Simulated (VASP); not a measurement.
Write the native input for VASP 6.6.1 that does the following.

| Property | Result |
| --- | --- |
| Task | single point |
| Functional | PBE |
| Potentials or basis | VASP PAW PBE potentials, release 64 (Sr_sv, Cl) |
| Cutoff | 500 eV |
| k mesh | 6 × 6 × 6 |
| Occupations | gaussian, width 0.1 eV |
| Spin | no spin polarisation |
| Dipole correction | no |
| Further INCAR settings | ALGO = Normal; EDIFF = 1e-06; NBANDS = 19 |

The structure of SrCl2 lies in POSCAR:

```
SrCl2
1.0
    0.0000000000      3.3873373387      3.3873373387
    3.3873373387      0.0000000000      3.3873373387
    3.3873373387      3.3873373387      0.0000000000
Sr Cl
1 2
Direct
    0.0000000000      0.0000000000      0.0000000000
    0.2500000000      0.2500000000      0.2500000000
    0.7500000000      0.7500000000      0.7500000000
```

This cell differs from its parent crystal: Ca replaced by Sr, lengths x 1.030, strained.

One way to write it, as run:

INCAR

```
SYSTEM = SrCl2
  ALGO = Normal
  EDIFF = 1E-6
  ENCUT = 500
  GGA = PE
  GGA_COMPAT = .FALSE.
  ISIF = 2
  ISMEAR = 0
  LASPH = .TRUE.
  LCHARG = .FALSE.
  LREAL = .FALSE.
  LWAVE = .FALSE.
  NBANDS = 19
  NELM = 120
  PREC = Accurate
  SIGMA = 0.1
```

KPOINTS

```
k-points
0
G
  6 6 6
  0 0 0
```

Potentials or basis: VASP PAW PBE potentials, release 64 (Sr_sv, Cl).

Launch:

```bash
$ cat potpaw_PBE.64/Sr_sv/POTCAR potpaw_PBE.64/Cl/POTCAR > POTCAR
$ mpirun -np 1 vasp_std > vasp.out
```

Results of the run:

The pressure is 5.2 GPa and the band gap on the k mesh is 5.45 eV, direct.

Caveat: the cell differs from its parent crystal (Ca replaced by Sr, lengths x 1.030, strained).

It took 11 s on 1 thread of Intel(R) Xeon(R) 6975P-C (Granite Rapids), on a shared host, peak memory 0.2 GiB.
